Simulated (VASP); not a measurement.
# BeAl35N35 (a cell with a defect) in VASP: single point with PBE

Aim: the single point of BeAl35N35 (a cell with a defect) with PBE.

Everything below comes from runs of VASP 6.6.1. Logs are shortened: lines on timing, memory, paths and dates and some standing lists are left out, and cuts for length are marked.

## Step 1: The cell of the first run

The cell holds a defect, 71 atoms: a = 9.389 Å, b = 9.389 Å, c = 10.035 Å, α = 90.00°, β = 90.00°, γ = 120.00°.

## Step 2: Single point, PBE, collinear spin

The input, INCAR:

```
SYSTEM = BeAl35N35
  ALGO = Normal
  EDIFF = 1E-6
  ENCUT = 520
  GGA = PE
  GGA_COMPAT = .FALSE.
  ISIF = 2
  ISMEAR = -1
  ISPIN = 2
  LASPH = .TRUE.
  LCHARG = .FALSE.
  LORBIT = 11
  LREAL = Auto
  LWAVE = .FALSE.
  MAGMOM = 0 0.03 0 0 0.04 0.02 0 0 0 0 0 0 0 0 0 0 0 0 0 0 0 0 0 0 0 0 0 0 0 0 0 0 0 0 0 0 0 0 0.04 0.03 0 0.02 0.01 0 0 0 0 0 0 0 0 0.03 0 0 0 0 0 0 0.01 0 0 0 0.01 0 0 0 0 0 0 0 0
  NBANDS = 186
  NELECT = 283.0
  NELM = 200
  NUPDOWN = 1.0
  PREC = Accurate
  SIGMA = 0.01
```

The input, KPOINTS:

```
Automatic mesh
0
Gamma
  1 1 1
  0.25 0.25 0.25
```

The input, POSCAR:

```
BeAl35N35
1.0
    9.3892708692      0.0000000866      0.0000000000
   -4.6946355096      8.1313470524      0.0000000000
    0.0000000000      0.0000000000     10.0348065929
Al N Be
35 35 1
Direct
    0.2214497146      0.1146958574      0.2517951762
    0.1050317826      0.2317822356      0.5040544776
    0.2223365403      0.1096682837      0.7514300302
    0.1118922628      0.2247029612      0.9993149322
    0.2242609866      0.4532692928      0.2539258102
    0.1144248956      0.5374325971      0.4948888018
    0.2240337659      0.4439400394      0.7421439842
    0.1108745566      0.5556454179      0.9953648767
    0.2214509983      0.7754688276      0.2514444951
    0.1126474609      0.8899984121      0.4995951411
    0.2226454672      0.7773867593      0.7478666072
    0.1117663306      0.8893129566      1.0014254063
    0.5541070230      0.1107962766      0.2514719907
    0.4431412532      0.2272715255      0.5001737961
    0.5551252650      0.1107736438      0.7492782988
    0.4449381310      0.2235782995      1.0009948230
    0.5536931321      0.4474197954      0.2537013024
    0.5549572170      0.4449986377      0.7462687698
    0.4440455515      0.5555848255      0.9976024609
    0.5527884437      0.7733372488      0.2547986252
    0.4436929885      0.8835008142      0.4994799282
    0.5543762906      0.7757444667      0.7463351637
    0.4444125446      0.8882670598      1.0001313400
    0.8877093599      0.1110016587      0.2499009056
    0.7780965437      0.2219594401      0.4994842052
    0.8881525292      0.1097070806      0.7514672818
    0.7768025145      0.2222519618      0.9997776233
    0.8874815445      0.4445987187      0.2482590457
    0.7789476116      0.5562180786      0.4988294297
    0.8901543176      0.4444531920      0.7476920213
    0.7767321461      0.5553949625      0.9992038773
    0.8888061310      0.7781801273      0.2501373135
    0.7772616666      0.8873580955      0.4996988044
    0.8898561102      0.7779513103      0.7496937091
    0.7762225869      0.8878562154      1.0004105574
    0.2195770443      0.1173598567      0.4421922767
    0.1112881472      0.2263075262      0.1911748333
    0.2225243333      0.1116165053      0.9425777216
    0.1095136028      0.2167479872      0.6956259875
    0.1072789011      0.5565685040      0.1842446211
    0.2229508372      0.4455329268      0.9357788417
    0.1124773557      0.5563287109      0.6895946023
    0.2205471035      0.7731870568      0.4416662013
    0.1123255988      0.8906140692      0.1922829903
    0.2226481678      0.7793767768      0.9393059120
    0.1119826944      0.8886768953      0.6903209730
    0.5525207200      0.1105582686      0.4417353943
    0.4446998144      0.2240337208      0.1921895413
    0.5544074848      0.1111242901      0.9407192752
    0.4442621602      0.2215743377      0.6908171265
    0.5538998713      0.4519269546      0.4438843788
    0.4449014649      0.5557439043      0.1864201845
    0.5550758854      0.4446991018      0.9376851584
    0.4466400334      0.5559806535      0.6810880341
    0.5548841042      0.7701999099      0.4447592347
    0.4447849945      0.8879448871      0.1914501827
    0.5549677363      0.7778631073      0.9378811355
    0.4450618682      0.8889826940      0.6901914194
    0.8832239590      0.1062472240      0.4393220256
    0.7760600226      0.2216360008      0.1898923542
    0.8876501999      0.1109288611      0.9420303263
    0.7775913964      0.2210327099      0.6906365999
    0.8869574080      0.4434008030      0.4378961751
    0.7759724057      0.5556261556      0.1899579612
    0.8872225086      0.4439800045      0.9384208850
    0.7791749687      0.5556871647      0.6896525689
    0.8906115887      0.7787271715      0.4403807691
    0.7762042961      0.8876269497      0.1907781061
    0.8892269552      0.7784286453      0.9407429110
    0.7784951222      0.8882568841      0.6908540299
    0.4879653117      0.5781177106      0.5116861590
```

Potentials or basis: VASP PAW PBE potentials, release 64 (Al, N, Be).

The run is started by

```sh
cat potpaw_PBE.64/Al/POTCAR potpaw_PBE.64/N/POTCAR potpaw_PBE.64/Be/POTCAR > POTCAR
mpirun -np 1 vasp_std > vasp.out
```

OUTCAR:

```text
SYSTEM = BeAl35N35
   EDIFF = 1E-6
   ENCUT = 520
   GGA = PE
   ISIF = 2
   ISMEAR = -1
   ISPIN = 2
   LASPH = .TRUE.
   LORBIT = 11
   LREAL = Auto
   NELECT = 283.0
   NELM = 200
   NUPDOWN = 1.0
   PREC = Accurate

 ion  position               nearest neighbor table
   1  0.221  0.115  0.252-  37 1.90  36 1.91  48 1.91  44 1.92  14 3.08  10 3.09   4 3.10  16 3.10
                            12 3.11  24 3.12  17 3.12  32 3.14  13 3.14   2 3.16   5 3.17   9 3.19
   2  0.105  0.232  0.504-  59 1.92  39 1.93  36 1.96   6 2.83   7 2.95  25 3.02  26 3.05   5 3.09
                            24 3.10   3 3.15  33 3.16   1 3.16  14 3.20  10 3.25
   3  0.222  0.110  0.751-  39 1.87  46 1.90  50 1.90  38 1.92  12 3.08  16 3.09   4 3.09  10 3.09
                            14 3.10  34 3.12  15 3.12  11 3.12   7 3.13  18 3.14  26 3.14   2 3.15
   4  0.112  0.225  0.999-  41 1.91  38 1.91  61 1.91  37 1.93  26 3.08   3 3.09   1 3.10  24 3.11
                             8 3.11  19 3.11  16 3.13  27 3.13   7 3.14  12 3.15  35 3.16   5 3.16
   5  0.224  0.453  0.254-  52 1.92  40 1.92  37 1.95   6 2.89   9 3.04  20 3.05   2 3.09  17 3.12
                            28 3.12   8 3.13  19 3.13   4 3.16   1 3.17  24 3.19
   6  0.114  0.537  0.495-  63 1.94  42 1.96  43 1.99   2 2.83   5 2.89   7 2.98  25 3.07  28 3.09
                             9 3.12  30 3.13  21 3.17  11 3.20  29 3.24  10 3.32
   7  0.224  0.444  0.742-  42 1.90  39 1.91  54 1.91  41 1.94   2 2.95   6 2.98  18 3.10  22 3.11
                            19 3.13   8 3.13   3 3.13   4 3.14  30 3.14  11 3.14  26 3.15
   8  0.111  0.556  0.995-  40 1.90  41 1.90  45 1.90  65 1.91  30 3.07  11 3.07   4 3.11  28 3.12
                            23 3.13  19 3.13  12 3.13   9 3.13   7 3.13   5 3.13  27 3.13  31 3.14
   9  0.221  0.775  0.251-  40 1.90  43 1.91  56 1.91  44 1.92   5 3.04  21 3.08  10 3.08  12 3.10
[... 86 lines left out ...]
  69  0.889  0.778  0.941-  35 1.91  31 1.91  12 1.91  34 1.92
  70  0.778  0.888  0.691-  34 1.90  26 1.90  22 1.91  33 1.92
  71  0.488  0.578  0.512-  55 1.72  51 1.73  54 1.73  33 2.82  29 2.84  22 2.87

  LATTYP: Found a hexagonal cell.
 ALAT       =     9.3892708692
 C/A-ratio  =     1.0687524870

  Lattice vectors:

 A1 = (   9.3892708692,   0.0000000866,   0.0000000000)
 A2 = (  -4.6946355096,   8.1313470524,   0.0000000000)
 A3 = (   0.0000000000,   0.0000000000,  10.0348065929)

Analysis of symmetry for initial positions (statically):
=====================================================================
 Subroutine PRICEL returns:
 Original cell was already a primitive cell.

 Routine SETGRP: Setting up the symmetry group for a
 hexagonal supercell.

 Subroutine GETGRP returns: Found  1 space group operations
 (whereof  1 operations were pure point group operations)
 out of a pool of 24 trial point group operations.

The static configuration has the point symmetry C_1 .

Analysis of symmetry for dynamics (positions and initial velocities):
=====================================================================
 Subroutine PRICEL returns:
 Original cell was already a primitive cell.

 Routine SETGRP: Setting up the symmetry group for a
 hexagonal supercell.

 Subroutine GETGRP returns: Found  1 space group operations
 (whereof  1 operations were pure point group operations)
 out of a pool of 24 trial point group operations.

The dynamic configuration has the point symmetry C_1 .

Analysis of structural, dynamic, and magnetic symmetry:
=====================================================================
 Subroutine PRICEL returns:
 Original cell was already a primitive cell.

 Routine SETGRP: Setting up the symmetry group for a
 hexagonal supercell.

 Subroutine GETGRP returns: Found  1 space group operations
 (whereof  1 operations were pure point group operations)
 out of a pool of 24 trial point group operations.

The overall configuration has the point symmetry C_1 .

[... 222 lines left out ...]
   NFREE  =      0    steps in history (QN), initial steepest desc. (CG)
   ISIF   =      2    stress and relaxation
   ISYM   =      2    0-nonsym 1-usesym 2-fastsym
   POTIM  = 0.5000    time-step for ionic-motion
   TEBEG  =    0.0;   TEEND  =   0.0 temperature during run
   PSTRESS=    0.0 pullay stress
   NELECT =     283.0000    total number of electrons
   NUPDOWN=       1.0000    fix difference up-down
   EMIN   =  10.00;   EMAX   =-10.00  energy-range for DOS
   EFERMI =   0.00;   METHOD = LEGACY
   ISMEAR =    -1;   SIGMA  =   0.01  broadening in eV -4-tet -1-fermi 0-gaus
   EFERMI_NEDOS =   21; number of points for ismear=-14 and -15
   IALGO  =     38    algorithm
   IMIX   =      4    mixing-type and parameters
     AMIX     =   0.40;   BMIX     =  1.00
     AMIX_MAG =   1.60;   BMIX_MAG =  1.00
  volume/ion in A,a.u.               =      10.79        72.82
  Fermi-wavevector in a.u.,A,eV,Ry     =   1.174634  2.219736 18.772839  1.379765
  Thomas-Fermi vector in A             =   2.311028
   LORBIT       =     11    0 simple, 1 ext, 2 COOP (PROOUT), +10 PAW based schemes
   GGA     = PE    functional components
   LHFCALC =     F    Hartree Fock is set to
   AEXX    =    0.0000 exact exchange contribution
   IVDW    =     0    specifies the selected vdW correction
   LEPSILON=     F    determine dielectric tensor
   LRPA    =     F    only Hartree local field effects (RPA)
 spin polarized calculation
  energy-cutoff  :      520.00
  volume of cell :      766.13
 maximum number of plane-waves:     20622
 NGX is ok and might be reduce to    70

 number of electron     282.9999995 magnetization       1.0000115

 Free energy of the ion-electron system (eV)
  ---------------------------------------------------
  ext. energy  EPLUGINS =         0.00000000
  ---------------------------------------------------
  free energy    TOTEN  =      -514.28356211 eV

  energy without entropy =     -514.28356211  energy(sigma->0) =     -514.28356211

 E-fermi :   6.8990     XC(G=0): -10.7749

 val. band max:        9.3223943614   @ k =   0.5000  -0.2500   0.2500
 cond. band min:      10.0210503916   @ k =   0.2500   0.5000   0.2500
 fundamental gap:      0.6986560302
 Fermi energy:         9.5701509131

 spin component 1

 k-point     1 :       0.2500    0.2500    0.2500
  band No.  band energies     occupation
      1      -8.9727      1.00000
      2      -8.6816      1.00000
      3      -8.6221      1.00000
      4      -8.5111      1.00000
      5      -8.2660      1.00000
      6      -8.1617      1.00000
[... 925 lines left out ...]
    152      11.6287      0.00000
    153      11.7347      0.00000
 Fermi energy:         6.8990123282

 spin component 2

 k-point     1 :       0.2500    0.2500    0.2500
  band No.  band energies     occupation
      1      -8.9652      1.00000
      2      -8.6762      1.00000
      3      -8.6075      1.00000
      4      -8.5052      1.00000
      5      -8.2609      1.00000
      6      -8.1449      1.00000
[... 925 lines left out ...]
    152      11.6707      0.00000
    153      11.7596      0.00000
 [bands above 153 left out]

------------------------ aborting loop because EDIFF is reached ----------------------------------------

  FORCE on cell =-STRESS in cart. coord.  units (eV):
  Direction    XX          YY          ZZ          XY          YZ          ZX
  --------------------------------------------------------------------------------------
  -------------------------------------------------------------------------------------
  Total        3.1279240      0.2535512      9.0209701      2.7922716     -1.0574664      2.3686988
  in kB        6.5412899      0.5302406     18.8651582      5.8393548     -2.2114330      4.9535556
  external PRESSURE =       8.6455629 kB  Pullay stress =       0.0000000 kB

 VOLUME and BASIS-vectors are now :
 -----------------------------------------------------------------------------
  energy-cutoff  :      520.00
  volume of cell :      766.13
      direct lattice vectors                 reciprocal lattice vectors
     9.389270869  0.000000087  0.000000000     0.106504542  0.061490427  0.000000000
    -4.694635510  8.131347052  0.000000000    -0.000000001  0.122980853  0.000000000
     0.000000000  0.000000000 10.034806593     0.000000000  0.000000000  0.099653141

 POSITION                                       TOTAL-FORCE (eV/Angst)
 -----------------------------------------------------------------------------------
      1.54080      0.93263      2.52672         0.020640     -0.015088      0.003482
     -0.10196      1.88470      5.05809         0.080525     -0.007626      0.031115
      1.57273      0.89175      7.54046         0.021125     -0.015444     -0.003361
     -0.00431      1.82714     10.02793        -0.027098      0.025488      0.003018
     -0.02229      3.68569      2.54810        -0.032002     -0.027515     -0.041686
     -1.44868      4.37005      4.96611         0.001602      0.050300     -0.041712
[... 63 lines left out ...]
      3.13946      7.22273      6.93259        -0.045991      0.019451     -0.018144
      1.86759      4.70088      5.13467         0.009328     -0.033903      0.052322
 -----------------------------------------------------------------------------------
    total drift:                               -0.014506      0.006886      0.037162

  FREE ENERGIE OF THE ION-ELECTRON SYSTEM (eV)
  ---------------------------------------------------
  free  energy   TOTEN  =      -514.2835621123 eV

  energy  without entropy=     -514.2835621123  energy(sigma->0) =     -514.28356211

 total charge

# of ion       s       p       d       tot
------------------------------------------
    1        0.368   0.429   0.000   0.797
    2        0.381   0.397   0.000   0.778
    3        0.370   0.438   0.000   0.808
    4        0.367   0.426   0.000   0.794
    5        0.388   0.403   0.000   0.791
    6        0.362   0.382   0.000   0.744
[... 63 lines left out ...]
   70        1.224   2.626   0.000   3.850
   71        0.419   0.688   0.000   1.108
--------------------------------------------------
tot         56.203 107.279   0.000 163.483

 magnetization (x)

# of ion       s       p       d       tot
------------------------------------------
    1       -0.000   0.000   0.000   0.000
    2        0.025   0.029   0.000   0.053
    3        0.001   0.002   0.000   0.004
    4        0.000   0.000   0.000   0.000
    5        0.033   0.039   0.000   0.073
    6        0.001   0.019   0.000   0.019
[... 63 lines left out ...]
   70        0.000   0.000   0.000   0.000
   71        0.000   0.001   0.000   0.001
--------------------------------------------------
tot          0.112   0.222   0.000   0.334
```

Run time: 71 min. Hardware: 1 thread of Intel Xeon Platinum 8488C (Sapphire Rapids), shared host; peak memory 1.7 GiB.

What came out:

```
Free energy                                           : -514.2836 eV
Largest force                                         : 0.089 eV/Å
Net moment                                            : 1.00 μB per cell
Site moments                                          : Al +0.00, +0.05, +0.07, +0.02, -0.00 (each value once); N -0.00, +0.00, +0.03, +0.02, +0.01 (each value once); Be +0.00 μB
Valence electrons inside the program's atomic spheres : Al 0.80, 0.78, 0.81, 0.79, 0.74 (each value once); N 3.82, 3.83, 3.85, 3.84 (each value once); Be 1.11
```

Forces on the atoms (eV/Å):
```
Al   0.021 -0.015  0.003
Al   0.081 -0.008  0.031
Al   0.021 -0.015 -0.003
Al  -0.027  0.025  0.003
Al  -0.032 -0.028 -0.042
Al   0.002  0.050 -0.042
Al   0.027 -0.021 -0.028
Al  -0.031  0.014  0.009
Al   0.021 -0.023  0.021
Al   0.012  0.034 -0.011
Al   0.019 -0.023  0.001
Al  -0.022  0.010  0.011
Al   0.021 -0.005 -0.019
Al  -0.034  0.009  0.000
Al   0.021 -0.012  0.009
Al  -0.038  0.016 -0.002
Al   0.035 -0.025 -0.006
Al   0.026 -0.008 -0.010
Al  -0.034  0.002 -0.009
Al   0.020 -0.012 -0.040
Al  -0.074  0.040  0.019
Al   0.022 -0.027  0.007
Al  -0.026  0.020  0.005
Al   0.031  0.008 -0.037
Al  -0.085  0.026  0.000
Al   0.029 -0.013  0.015
Al  -0.032  0.012 -0.006
Al   0.044 -0.011  0.005
Al  -0.010 -0.012 -0.022
Al   0.029 -0.004 -0.005
Al  -0.023  0.010 -0.001
Al   0.040 -0.018 -0.003
Al   0.041 -0.026  0.064
Al   0.033 -0.023  0.005
Al  -0.026  0.017 -0.007
N    0.019 -0.035  0.014
N   -0.028 -0.001 -0.010
N    0.044 -0.024  0.001
N   -0.051  0.015  0.032
N   -0.053  0.036 -0.030
N    0.051 -0.023  0.006
N   -0.050  0.015  0.015
N    0.031 -0.019  0.007
N   -0.040  0.021 -0.008
N    0.042 -0.022 -0.014
N   -0.040  0.035 -0.003
N    0.053 -0.035  0.011
N   -0.029  0.027 -0.001
N    0.050 -0.025 -0.003
N   -0.044  0.017  0.004
N    0.051  0.012  0.007
N   -0.031  0.025  0.021
N    0.040 -0.017  0.006
N   -0.025  0.023  0.029
N   -0.021 -0.035 -0.031
N   -0.034  0.016  0.005
N    0.049 -0.021  0.004
N   -0.028  0.023 -0.012
N    0.013  0.047 -0.045
N   -0.041  0.011  0.010
N    0.044 -0.024  0.005
N   -0.028  0.024 -0.009
N    0.034 -0.026  0.027
N   -0.053  0.027  0.002
N    0.040 -0.027  0.003
N   -0.044  0.018 -0.001
N    0.016 -0.020 -0.002
N   -0.040  0.037  0.010
N    0.039 -0.023  0.001
N   -0.046  0.019 -0.018
Be   0.009 -0.034  0.052
```

Caveat: the k points lie up to 0.39 Å⁻¹ apart; the cell carries a net charge on a neutralising background, which shifts energy and pressure; the cell is charged against a uniform background, so pressure and absolute levels hang on convention; the total moment is fixed, so each spin has its own Fermi level and the state may be an excited one.
